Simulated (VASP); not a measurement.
# TaCl3F in VASP: a series of runs, part 2 of 2

VASP 6.6.1.

## (3) Single point, PBE

This run uses another cell than the first one, of 21.36 Å³/atom.

Contents of INCAR:

```
SYSTEM = TaCl3F
PREC = Accurate ; ENCUT = 600
EDIFF = 1E-6 ; ISMEAR = 0
SIGMA = 0.15 ; LREAL = .False.
LASPH = .True. ; NELM = 120
ALGO = Normal ; ISIF = 2
LWAVE = .False. ; LCHARG = .True.
GGA = PE ; LELF = .True.
LVHAR = .True. ; NBANDS = 28
GGA_COMPAT = .False.
```

Contents of KPOINTS:

```
Automatic mesh
0
Gamma
  3 3 3
  0 0 0
```

Contents of POSCAR:

```
TaCl3F
1.0
    4.7447861803      0.0000000000      0.0000000000
    0.0000000000      4.7447861803      0.0000000000
    0.0000000000      0.0000000000      4.7447861803
Ta Cl F
1 3 1
Direct
    0.5000000000      0.5000000000      0.5000000000
    0.5000000000      0.5000000000      0.0000000000
    0.0000000000      0.5000000000      0.5000000000
    0.5000000000      0.0000000000      0.5000000000
    0.0000000000      0.0000000000      0.0000000000
```

Potentials or basis: VASP PAW PBE potentials, release 64 (Ta_pv, Cl, F).

On the command line:

```bash
$ cat potpaw_PBE.64/Ta_pv/POTCAR potpaw_PBE.64/Cl/POTCAR potpaw_PBE.64/F/POTCAR > POTCAR
$ mpirun -np 1 vasp_std > vasp.out
```

OUTCAR:

```text
SYSTEM = TaCl3F
   PREC = Accurate
   ENCUT = 600
   EDIFF = 1E-6
   ISMEAR = 0
   LREAL = .False.
   LASPH = .True.
   NELM = 120
   ISIF = 2
   GGA = PE

 ion  position               nearest neighbor table
   1  0.500  0.500  0.500-   2 2.37   3 2.37   4 2.37   2 2.37   4 2.37   3 2.37
   2  0.500  0.500  0.000-   1 2.37   1 2.37
   3  0.000  0.500  0.500-   1 2.37   1 2.37
   4  0.500  0.000  0.500-   1 2.37   1 2.37
   5  0.000  0.000  0.000-

  LATTYP: Found a simple cubic cell.
 ALAT       =     4.7447861803

  Lattice vectors:

 A1 = (   4.7447861803,   0.0000000000,   0.0000000000)
 A2 = (   0.0000000000,   4.7447861803,   0.0000000000)
 A3 = (   0.0000000000,   0.0000000000,   4.7447861803)

Analysis of symmetry for initial positions (statically):
=====================================================================
 Subroutine PRICEL returns:
 Original cell was already a primitive cell.

 Routine SETGRP: Setting up the symmetry group for a
 simple cubic supercell.

 Subroutine GETGRP returns: Found 48 space group operations
 (whereof 48 operations were pure point group operations)
 out of a pool of 48 trial point group operations.

The static configuration has the point symmetry O_h .

Analysis of symmetry for dynamics (positions and initial velocities):
=====================================================================
 Subroutine PRICEL returns:
 Original cell was already a primitive cell.

 Routine SETGRP: Setting up the symmetry group for a
 simple cubic supercell.

 Subroutine GETGRP returns: Found 48 space group operations
 (whereof 48 operations were pure point group operations)
 out of a pool of 48 trial point group operations.

The dynamic configuration has the point symmetry O_h .

 Subroutine INISYM returns: Found 48 space group operations
 (whereof 48 operations are pure point group operations),
 and found     1 'primitive' translations
[... 98 lines left out ...]
   IMIX   =      4    mixing-type and parameters
     AMIX     =   0.40;   BMIX     =  1.00
     AMIX_MAG =   1.60;   BMIX_MAG =  1.00
  volume/ion in A,a.u.               =      21.36       144.17
  Fermi-wavevector in a.u.,A,eV,Ry     =   1.170073  2.211118 18.627348  1.369071
  Thomas-Fermi vector in A             =   2.306537
   LORBIT       =      0    0 simple, 1 ext, 2 COOP (PROOUT), +10 PAW based schemes
   GGA     = PE    functional components
   LHFCALC =     F    Hartree Fock is set to
   AEXX    =    0.0000 exact exchange contribution
   IVDW    =     0    specifies the selected vdW correction
   LEPSILON=     F    determine dielectric tensor
   LRPA    =     F    only Hartree local field effects (RPA)
 non-spin polarized calculation
 Gauss-broadening in eV      SIGMA  =   0.15
  energy-cutoff  :      600.00
  volume of cell :      106.82
 maximum number of plane-waves:      3575
 NGX is ok and might be reduce to    40
   NGX = 19   NGY = 19   NGZ = 19

 number of electron      39.0000011 magnetization

 Free energy of the ion-electron system (eV)
  ---------------------------------------------------
  ext. energy  EPLUGINS =         0.00000000
  ---------------------------------------------------
  free energy    TOTEN  =       -23.33755205 eV

  energy without entropy =      -23.25497793  energy(sigma->0) =      -23.29626499

 E-fermi :   2.3220     XC(G=0):  -9.0805

 val. band max:        2.1742360468   @ k =   0.0000   0.0000   0.0000
 cond. band min:       2.4035243168   @ k =   0.3333   0.3333   0.0000
 fundamental gap:      0.2292882699
 Fermi energy:         2.3219744725

 k-point     1 :       0.0000    0.0000    0.0000
  band No.  band energies     occupation
      1     -34.5349      2.00000
      2     -34.5349      2.00000
      3     -34.5349      2.00000
      4     -16.4146      2.00000
      5     -15.3210      2.00000
      6     -14.5217      2.00000
[... 113 lines left out ...]
     27      10.0008      0.00000
     28      10.0008      0.00000

------------------------ aborting loop because EDIFF is reached ----------------------------------------

  FORCE on cell =-STRESS in cart. coord.  units (eV):
  Direction    XX          YY          ZZ          XY          YZ          ZX
  --------------------------------------------------------------------------------------
  -------------------------------------------------------------------------------------
  Total        0.1392323      0.1392323      0.1392323     -0.0000000     -0.0000000      0.0000000
  in kB        2.0883373      2.0883373      2.0883373     -0.0000000     -0.0000000      0.0000000
  external PRESSURE =       2.0883373 kB  Pullay stress =       0.0000000 kB

 VOLUME and BASIS-vectors are now :
 -----------------------------------------------------------------------------
  energy-cutoff  :      600.00
  volume of cell :      106.82
      direct lattice vectors                 reciprocal lattice vectors
     4.744786180  0.000000000  0.000000000     0.210757653  0.000000000  0.000000000
     0.000000000  4.744786180  0.000000000     0.000000000  0.210757653  0.000000000
     0.000000000  0.000000000  4.744786180     0.000000000  0.000000000  0.210757653

 POSITION                                       TOTAL-FORCE (eV/Angst)
 -----------------------------------------------------------------------------------
      2.37239      2.37239      2.37239         0.000000      0.000000      0.000000
      2.37239      2.37239      0.00000         0.000000      0.000000      0.000000
      0.00000      2.37239      2.37239         0.000000      0.000000      0.000000
      2.37239      0.00000      2.37239         0.000000      0.000000      0.000000
      0.00000      0.00000      0.00000         0.000000      0.000000      0.000000
 -----------------------------------------------------------------------------------
    total drift:                                0.000000     -0.000000     -0.000000

  FREE ENERGIE OF THE ION-ELECTRON SYSTEM (eV)
  ---------------------------------------------------
  free  energy   TOTEN  =       -23.3375520460 eV

  energy  without entropy=      -23.2549779267  energy(sigma->0) =      -23.29626499
```

OSZICAR:

```text
N       E                     dE             d eps       ncg     rms          rms(c)
DAV:   1     0.314333951883E+03    0.31433E+03   -0.20278E+04   224   0.139E+03
DAV:   2    -0.939888874085E+01   -0.32373E+03   -0.31446E+03   284   0.322E+02
DAV:   3    -0.286426142480E+02   -0.19244E+02   -0.19102E+02   264   0.771E+01
[... 11 lines left out ...]
DAV:  15    -0.233375492928E+02    0.16872E-03   -0.51317E-04   240   0.570E-02    0.152E-02
DAV:  16    -0.233376506028E+02   -0.10131E-03   -0.22088E-04   240   0.253E-02    0.124E-01
DAV:  17    -0.233375504442E+02    0.10016E-03   -0.22025E-04   240   0.262E-02    0.896E-03
DAV:  18    -0.233375518077E+02   -0.13634E-05   -0.36730E-06   184   0.805E-03    0.398E-03
DAV:  19    -0.233375520460E+02   -0.23839E-06   -0.11389E-06   128   0.269E-03
   1 F= -.23337552E+02 E0= -.23296265E+02  d E =-.825741E-01
```

Run time: 43 s. Hardware: 1 thread of Intel Xeon 8481C, shared host; peak memory 0.24 GiB.

What came out:

| Quantity | Value |
| --- | --- |
| Free energy | -23.3376 eV |
| Pressure | 0.2 GPa |
| Band gap on the k mesh | zero (an odd number of electrons rules out a gap without spin polarisation) |

Caveat: the k points lie up to 0.44 Å⁻¹ apart, too coarse for converged energies and pressures of a metal; spin-orbit coupling is left out, which moves the levels of the heavy elements; an odd number of electrons without spin polarisation forces a metal; a magnetic or distorted state may lie lower.

## (4) Single point, PBE

This run uses another cell than the first one, of 21.29 Å³/atom.

Contents of INCAR:

```
SYSTEM = TaCl3F
PREC = Accurate
ENCUT = 600
EDIFF = 1E-6
ISMEAR = 0
SIGMA = 0.15
LREAL = .FALSE.
LASPH = .TRUE.
NELM = 120
ALGO = Normal
ISIF = 2
LWAVE = .FALSE.
LCHARG = .FALSE.
GGA = PE
NBANDS = 28
GGA_COMPAT = .FALSE.
```

Contents of KPOINTS:

```
regular mesh
0
G
  3 3 3
  0 0 0
```

Contents of POSCAR:

```
TaCl3F
1.0
    3.3282789039      1.9215827223      2.7739194846
   -3.3282789039      1.9215827223      2.7739194846
    0.0000000000     -3.8431654410      2.7739194871
Ta Cl F
1 3 1
Direct
    0.5000000000      0.5000000000      0.5000000000
    0.4966776265      0.0000000000      0.5033223735
    0.5033223735      0.4966776265      0.0000000000
    0.0000000000      0.5033223735      0.4966776265
    0.0000000000      0.0000000000      0.0000000000
```

On the command line:

```bash
$ cat potpaw_PBE.64/Ta_pv/POTCAR potpaw_PBE.64/Cl/POTCAR potpaw_PBE.64/F/POTCAR > POTCAR
$ mpirun -np 1 vasp_std > vasp.out
```

Wall time 35 s (1 thread of Intel Xeon 8481C, shared host); peak memory 0.25 GiB.

The run converged. Its results:

| Quantity | Value |
| --- | --- |
| Free energy | -23.3344 eV |
| Pressure | 0.5 GPa |
| Largest force | 0.010 eV/Å |
| Band gap on the k mesh | zero (an odd number of electrons rules out a gap without spin polarisation) |

Forces on the atoms (eV/Å):
```
Ta   0.000  0.000  0.000
Cl   0.005  0.009  0.000
Cl  -0.010  0.000  0.000
Cl   0.005 -0.009  0.000
F    0.000  0.000  0.000
```

Stress tensor (GPa, compression positive):
```
0.62 0.00 0.00
0.00 0.62 0.00
0.00 0.00 0.22
```

Levels at points of the mesh, in eV from the Fermi level:
```tsv
k point	band 17	band 18	band 19	band 20	band 21	band 22
(0.00, 0.00, 0.00)	-1.57	-1.53	-1.53	-0.16	-0.15	-0.15
```

Caveat: the k points lie up to 0.44 Å⁻¹ apart, too coarse for converged energies and pressures of a metal; spin-orbit coupling is left out, which moves the levels of the heavy elements; an odd number of electrons without spin polarisation forces a metal; a magnetic or distorted state may lie lower.

## (5) The runs side by side

```csv
cell,gap on the mesh (eV),pressure (GPa),largest force (eV/Å)
"a = 4.777, b = 4.777, c = 4.710 Å, 5 atoms, atomic positions A",none,-0.2,0.07
"a = 4.745 Å, 5 atoms, atomic positions B",none,0.2,-
"a = 4.740 Å, angles 89.2°, 5 atoms, atomic positions C",none,0.5,0.01
```

Alike in all rows: task single point; level PBE; potentials or basis VASP PAW PBE potentials, release 64 (Ta_pv, Cl, F); no spin polarisation; k mesh 3 × 3 × 3; cutoff (eV) 600; smearing gaussian 0.15 eV.

Caveats: all runs use coarse meshes; spin-orbit coupling is left out, which moves the levels of the heavy elements; an odd number of electrons without spin polarisation forces a metal; a magnetic or distorted state may lie lower.

Total energies depend on the potentials used, so only differences within one code and one set of settings carry meaning.

The gap in the log of VASP goes by the Fermi energy; the results here count the filled bands.